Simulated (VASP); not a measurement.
# Na3Tl2Cl (P6/mmm) in VASP: relaxation of cell and atoms with PBE

Aim: the relaxation of cell and atoms of Na3Tl2Cl with PBE.

Everything below comes from runs of VASP 6.6.1. Logs are shortened: lines on timing, memory, paths and dates and some standing lists are left out, and cuts for length are marked.

## (1) The cell of the first run

The structure is hexagonal, space group P6/mmm (No. 191). Conventional cell: a = 6.502 Å, b = 6.502 Å, c = 5.298 Å, α = 90.00°, β = 90.00°, γ = 120.00°. Na (site symmetry mmm) has 4 Tl at 3.25 Å and 4 Na at 3.25 Å and 4 Cl at 4.19 Å within 4.3 Å. Within 4.3 Å of Tl (site symmetry -6m2) lie 6 Na at 3.25 Å and 3 Cl at 3.75 Å and 3 Tl at 3.75 Å. Within 4.9 Å of Cl (site symmetry 6/mmm) lie 6 Tl at 3.75 Å and 12 Na at 4.19 Å.

The cell was generated, and may not be a known phase.

## (2) Relaxation of cell and atoms, PBE

INCAR reads:

```
SYSTEM = Na3Tl2Cl
  ALGO = Normal
  EDIFF = 1E-7
  EDIFFG = -0.01
  ENCUT = 500
  GGA = PE
  GGA_COMPAT = .False.
  IBRION = 2
  ISIF = 3
  ISMEAR = 0
  LASPH = .True.
  LCHARG = .False.
  LREAL = .False.
  LWAVE = .False.
  NELM = 120
  NELMIN = 4
  NSW = 100
  PREC = Accurate
  SIGMA = 0.1
```

KPOINTS reads:

```
k-points
0
Gamma
  9 9 8
  0 0 0
```

POSCAR reads:

```
Na3Tl2Cl
1.0
    6.5024237680      0.0000000000      0.0000000000
   -3.2512118840      5.6312641693      0.0000000000
    0.0000000000      0.0000000000      5.2983403810
Na Tl Cl
3 2 1
Direct
    0.5000000000      0.0000000000      0.5000000000
    0.0000000000      0.5000000000      0.5000000000
    0.5000000000      0.5000000000      0.5000000000
    0.3333333333      0.6666666667      0.0000000000
    0.6666666667      0.3333333333      0.0000000000
    0.0000000000      0.0000000000      0.0000000000
```

Potentials or basis: VASP PAW PBE potentials, release 64 (Na_pv, Tl_d, Cl).

On the command line:

```sh
> cat potpaw_PBE.64/Na_pv/POTCAR potpaw_PBE.64/Tl_d/POTCAR potpaw_PBE.64/Cl/POTCAR > POTCAR
> mpirun -np 1 vasp_std > vasp.out
```

OUTCAR:

```text
SYSTEM = Na3Tl2Cl
   EDIFF = 1E-7
   EDIFFG = -0.01
   ENCUT = 500
   GGA = PE
   IBRION = 2
   ISIF = 3
   ISMEAR = 0
   LASPH = .True.
   LREAL = .False.
   NELM = 120
   NELMIN = 4
   NSW = 100
   PREC = Accurate

 ion  position               nearest neighbor table
   1  0.500  0.000  0.500-   4 3.25   5 3.25   4 3.25   5 3.25
   2  0.000  0.500  0.500-   4 3.25   5 3.25   4 3.25   5 3.25
   3  0.500  0.500  0.500-   4 3.25   5 3.25   4 3.25   5 3.25
   4  0.333  0.667  0.000-   2 3.25   2 3.25   1 3.25   1 3.25   3 3.25   3 3.25   5 3.75   5 3.75
                             5 3.75
   5  0.667  0.333  0.000-   2 3.25   2 3.25   1 3.25   1 3.25   3 3.25   3 3.25   4 3.75   4 3.75
                             4 3.75
   6  0.000  0.000  0.000-

  LATTYP: Found a hexagonal cell.
 ALAT       =     6.5024237680
 C/A-ratio  =     0.8148254513

  Lattice vectors:

 A1 = (   6.5024237680,   0.0000000000,   0.0000000000)
 A2 = (  -3.2512118840,   5.6312641693,   0.0000000000)
 A3 = (   0.0000000000,   0.0000000000,   5.2983403810)

Analysis of symmetry for initial positions (statically):
=====================================================================
 Subroutine PRICEL returns:
 Original cell was already a primitive cell.

 Routine SETGRP: Setting up the symmetry group for a
 hexagonal supercell.

 Subroutine GETGRP returns: Found 24 space group operations
 (whereof 24 operations were pure point group operations)
 out of a pool of 24 trial point group operations.

The static configuration has the point symmetry D_6h.

Analysis of symmetry for dynamics (positions and initial velocities):
=====================================================================
 Subroutine PRICEL returns:
 Original cell was already a primitive cell.

 Routine SETGRP: Setting up the symmetry group for a
 hexagonal supercell.

 Subroutine GETGRP returns: Found 24 space group operations
 (whereof 24 operations were pure point group operations)
 out of a pool of 24 trial point group operations.

The dynamic configuration has the point symmetry D_6h.

 Subroutine INISYM returns: Found 24 space group operations
 (whereof 24 operations are pure point group operations),
 and found     1 'primitive' translations

----------------------------------------------------------------------------------------

                                     Primitive cell

  volume of cell :     194.0086

  direct lattice vectors                    reciprocal lattice vectors
     6.502423768  0.000000000  0.000000000     0.153788808  0.088790010  0.000000000
    -3.251211884  5.631264169  0.000000000     0.000000000  0.177580019  0.000000000
     0.000000000  0.000000000  5.298340381     0.000000000  0.000000000  0.188738346

  length of vectors
     6.502423768  6.502423768  5.298340381     0.177580019  0.177580019  0.188738346

  position of ions in fractional coordinates (direct lattice)
     0.500000000  0.000000000  0.500000000
     0.000000000  0.500000000  0.500000000
     0.500000000  0.500000000  0.500000000
     0.333333333  0.666666667  0.000000000
     0.666666667  0.333333333  0.000000000
     0.000000000  0.000000000  0.000000000

  ion indices of the primitive-cell ions
   primitive index   ion index
                 1           1
                 2           2
                 3           3
                 4           4
                 5           5
                 6           6

----------------------------------------------------------------------------------------

 KPOINTS: k-points

Automatic generation of k-mesh.
 Grid dimensions read from file:
 generate k-points for:    9    9    8

 Generating k-lattice:

  Cartesian coordinates                     Fractional coordinates (reciprocal lattice)
     0.017087645  0.009865557  0.000000000     0.111111111  0.000000000  0.000000000
     0.000000000  0.019731113  0.000000000     0.000000000  0.111111111  0.000000000
     0.000000000  0.000000000  0.023592293     0.000000000  0.000000000  0.125000000

  Length of vectors
     0.019731113  0.019731113  0.023592293

  Shift w.r.t. Gamma in fractional coordinates (k-lattice)
     0.000000000  0.000000000  0.000000000

 Subroutine IBZKPT returns following result:
 ===========================================

 Found     60 irreducible k-points:

 Following reciprocal coordinates:
            Coordinates               Weight
  0.000000  0.000000  0.000000      1.000000
  0.111111 -0.000000  0.000000      6.000000
  0.222222  0.000000  0.000000      6.000000
  0.333333 -0.000000  0.000000      6.000000
  0.444444  0.000000  0.000000      6.000000
  0.111111  0.111111  0.000000      6.000000
[... 16 lines left out ...]
  0.333333  0.222222  0.125000     24.000000
  0.333333  0.333333  0.125000      4.000000
 [... further k-points ...]
   k-points           NKPTS =     60   k-points in BZ     NKDIM =     60   number of bands    NBANDS=     32
   number of dos      NEDOS =    301   number of ions     NIONS =      6
   total plane-waves  NPLWV =  92160
   dimension x,y,z NGX =    48 NGY =   48 NGZ =   40
   dimension x,y,z NGXF=    96 NGYF=   96 NGZF=   80
   ions per type =               3   2   1
   NGX,Y,Z   is equivalent  to a cutoff of  12.27, 12.27, 12.55 a.u.
   NGXF,Y,Z  is equivalent  to a cutoff of  24.54, 24.54, 25.10 a.u.
 SYSTEM =  Na3Tl2Cl
   PREC   = accura    normal or accurate (medium, high low for compatibility)
   ISTART =      0    job   : 0-new  1-cont  2-samecut
   ICHARG =      2    charge: 1-file 2-atom 10-const
   ISPIN  =      1    spin polarized calculation?
   LNONCOLLINEAR =      F non collinear calculations
   LSORBIT =      F    spin-orbit coupling
   LASPH  =      T    aspherical Exc in radial PAW
   ENCUT  =  500.0 eV  36.75 Ry    6.06 a.u.  11.86 11.86  9.66*2*pi/ulx,y,z
   NELM   =    120;   NELMIN=  4; NELMDL= -5     # of ELM steps
   EDIFF  = 0.1E-06   stopping-criterion for ELM
   LREAL  =      F    real-space projection
   EDIFFG = -.1E-01   stopping-criterion for IOM
   NSW    =    100    number of steps for IOM
   IBRION =      2    ionic relax: 0-MD 1-quasi-New 2-CG
   NFREE  =      1    steps in history (QN), initial steepest desc. (CG)
   ISIF   =      3    stress and relaxation
   ISYM   =      2    0-nonsym 1-usesym 2-fastsym
   POTIM  = 0.5000    time-step for ionic-motion
   TEBEG  =    0.0;   TEEND  =   0.0 temperature during run
   PSTRESS=    0.0 pullay stress
   NELECT =      54.0000    total number of electrons
   NUPDOWN=      -1.0000    fix difference up-down
   EMIN   =  10.00;   EMAX   =-10.00  energy-range for DOS
   EFERMI =   0.00;   METHOD = LEGACY
   ISMEAR =     0;   SIGMA  =   0.10  broadening in eV -4-tet -1-fermi 0-gaus
   EFERMI_NEDOS =   21; number of points for ismear=-14 and -15
   IALGO  =     38    algorithm
   IMIX   =      4    mixing-type and parameters
     AMIX     =   0.40;   BMIX     =  1.00
     AMIX_MAG =   1.60;   BMIX_MAG =  1.00
  volume/ion in A,a.u.               =      32.33       218.21
  Fermi-wavevector in a.u.,A,eV,Ry     =   1.068889  2.019906 15.544964  1.142523
  Thomas-Fermi vector in A             =   2.204551
   LORBIT       =      0    0 simple, 1 ext, 2 COOP (PROOUT), +10 PAW based schemes
   GGA     = PE    functional components
   LHFCALC =     F    Hartree Fock is set to
   AEXX    =    0.0000 exact exchange contribution
   IVDW    =     0    specifies the selected vdW correction
   LEPSILON=     F    determine dielectric tensor
   LRPA    =     F    only Hartree local field effects (RPA)
 conjugate gradient relaxation of ions
 non-spin polarized calculation
 Gauss-broadening in eV      SIGMA  =   0.10
  energy-cutoff  :      500.00
  volume of cell :      194.01
 maximum number of plane-waves:      4969
 NGX is ok and might be reduce to    48

--------------------------------------- Ionic step        1  -------------------------------------------

 number of electron      53.9999974 magnetization

 Free energy of the ion-electron system (eV)
  ---------------------------------------------------
  ext. energy  EPLUGINS =         0.00000000
  ---------------------------------------------------
  free energy    TOTEN  =       -11.30872412 eV

  energy without entropy =      -11.28908776  energy(sigma->0) =      -11.29890594

------------------------ aborting loop because EDIFF is reached ----------------------------------------

  FORCE on cell =-STRESS in cart. coord.  units (eV):
  Direction    XX          YY          ZZ          XY          YZ          ZX
  --------------------------------------------------------------------------------------
  -------------------------------------------------------------------------------------
  Total       -0.1136010     -0.1136010      0.9577898      0.0000000     -0.0000000      0.0000000
  in kB       -0.9381484     -0.9381484      7.9096952      0.0000000     -0.0000000      0.0000000
  external PRESSURE =       2.0111328 kB  Pullay stress =       0.0000000 kB
[... 185 lines left out ...]
  energy  without entropy=      -11.3021862571  energy(sigma->0) =      -11.31132367

--------------------------------------- Ionic step        6  -------------------------------------------

 number of electron      53.9999939 magnetization

 Free energy of the ion-electron system (eV)
  ---------------------------------------------------
  ext. energy  EPLUGINS =         0.00000000
  ---------------------------------------------------
  free energy    TOTEN  =       -11.32065187 eV

  energy without entropy =      -11.30241362  energy(sigma->0) =      -11.31153274

 E-fermi :   2.1001     XC(G=0):  -7.6687

 val. band max:        2.0996282256   @ k =   0.2222   0.2222   0.5000
 cond. band min:       2.1012774940   @ k =   0.3333  -0.0000   0.0000
 fundamental gap:      0.0016492683
 Fermi energy:         2.1001344729

 k-point     1 :       0.0000    0.0000    0.0000
  band No.  band energies     occupation
      1     -22.7796      2.00000
      2     -22.7610      2.00000
      3     -22.7610      2.00000
      4     -22.7149      2.00000
      5     -22.7086      2.00000
      6     -22.6950      2.00000
[... 829 lines left out ...]
     31       4.8840      0.00000
     32       5.1250      0.00000

 [... further k-points ...]

------------------------ aborting loop because EDIFF is reached ----------------------------------------

  FORCE on cell =-STRESS in cart. coord.  units (eV):
  Direction    XX          YY          ZZ          XY          YZ          ZX
  --------------------------------------------------------------------------------------
  -------------------------------------------------------------------------------------
  Total       -0.0270286     -0.0270286     -0.0172672     -0.0000000      0.0000000      0.0000000
  in kB       -0.2208734     -0.2208734     -0.1411052     -0.0000000      0.0000000      0.0000000
  external PRESSURE =      -0.1942840 kB  Pullay stress =       0.0000000 kB
[... 21 lines left out ...]
  FREE ENERGIE OF THE ION-ELECTRON SYSTEM (eV)
  ---------------------------------------------------
  free  energy   TOTEN  =       -11.3206518730 eV

  energy  without entropy=      -11.3024136158  energy(sigma->0) =      -11.31153274

 reached required accuracy - stopping structural energy minimisation
```

Wall time 34 min (1 thread of Oxide Virtual Turin-like, shared host); peak memory 0.49 GiB.

What came out:

| Property | Result |
| --- | --- |
| Free energy | -11.3207 eV |
| Relaxed volume | 32.68 Å³/atom |
| Relaxed cell | a = 6.463 Å, b = 6.463 Å, c = 5.420 Å, α = 90.00°, β = 90.00°, γ = 120.00° |
| Space group after relaxing (to 0.1 Å) | P6/mmm (No. 191) |
| Energy gained by relaxing | 2.0 meV/atom |
| Ionic steps | 6 |
| Pressure after relaxing | 0.0 GPa |
| Band gap on the k mesh | zero (bands 27 and 28 overlap by 1.47 eV) |

Step by step:
```csv
step,energy change (eV),largest force (eV/Å),pressure (GPa),volume (Å³)
1,0.0000,0.0000,0.20,194.01
2,-0.0063,0.0000,0.09,195.15
3,-0.0110,0.0000,-0.14,197.91
4,-0.0113,0.0000,-0.10,197.34
5,-0.0117,0.0000,-0.05,196.66
6,-0.0119,0.0000,-0.02,196.06
```

Final structure:
```yaml
crystal:
  lattice:
    - [6.46283, 0.00000, 0.00000]
    - [-3.23142, 5.59698, 0.00000]
    - [0.00000, 0.00000, 5.42018]
  atoms:
    - { symbol: Na, position: [0.50000, 0.00000, 0.50000] }
    - { symbol: Na, position: [0.00000, 0.50000, 0.50000] }
    - { symbol: Na, position: [0.50000, 0.50000, 0.50000] }
    - { symbol: Tl, position: [0.33333, 0.66667, 0.00000] }
    - { symbol: Tl, position: [0.66667, 0.33333, 0.00000] }
    - { symbol: Cl, position: [0.00000, 0.00000, 0.00000] }
```

Caveat: spin-orbit coupling is left out, which moves the levels of the heavy elements.
